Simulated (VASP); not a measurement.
A run of VASP 6.6.1 is set up as follows.

File INCAR:

```
PREC = Accurate
ENCUT = 520
EDIFF = 1E-6
ISMEAR = 0
SIGMA = 0.1
LREAL = F
LASPH = T
NELM = 150
ALGO = Normal
ISIF = 2
LWAVE = F
LCHARG = F
ISPIN = 2
MAGMOM = 0 0 0 0 1
LORBIT = 11
LMAXMIX = 4
LDIPOL = T
IDIPOL = 3
DIPOL = 0.5 0.5 0.317
GGA = PE
NBANDS = 32
```

The input KPOINTS:

```
Automatic mesh
0
Gamma
  9 7 1
```

The input POSCAR:

```
HPt4
1.0
    2.8071640675      0.0000000000      0.0000000000
    0.0000000000      3.9699294961      0.0000000000
    0.0000000000      0.0000000000     21.1553936849
Pt H
4 1
Direct
    0.5000000000      0.5000000000      0.1890770770
    0.0000000000      0.0000000000      0.2554233740
    0.5000000000      0.5000000000      0.3268881911
    0.0000000000      0.0000000000      0.3854994999
    0.3750000000      0.3750000000      0.4256783787
```

Potentials or basis: VASP PAW PBE potentials, release 64 (Pt, H).

Command:

```console
$ cat potpaw_PBE.64/Pt/POTCAR potpaw_PBE.64/H/POTCAR > POTCAR
$ mpirun -np 1 vasp_std > vasp.out
```

Estimate the largest force.

1.824 eV/Å.

Estimate the net moment.

0.00 μB per cell.

Forces in eV/Å, atoms in the order of the input:
```
Pt  -0.030 -0.028  1.053
Pt  -0.050 -0.177 -1.124
Pt  -0.043  0.490  0.166
Pt   0.578  0.908  1.209
H   -0.455 -1.192 -1.304
```

Time and hardware: the PBE single point behind this (5 atoms in its input) took 14 min of wall time on one MPI rank of Intel Xeon Platinum 8559C (Emerald Rapids). The host was shared with other jobs.
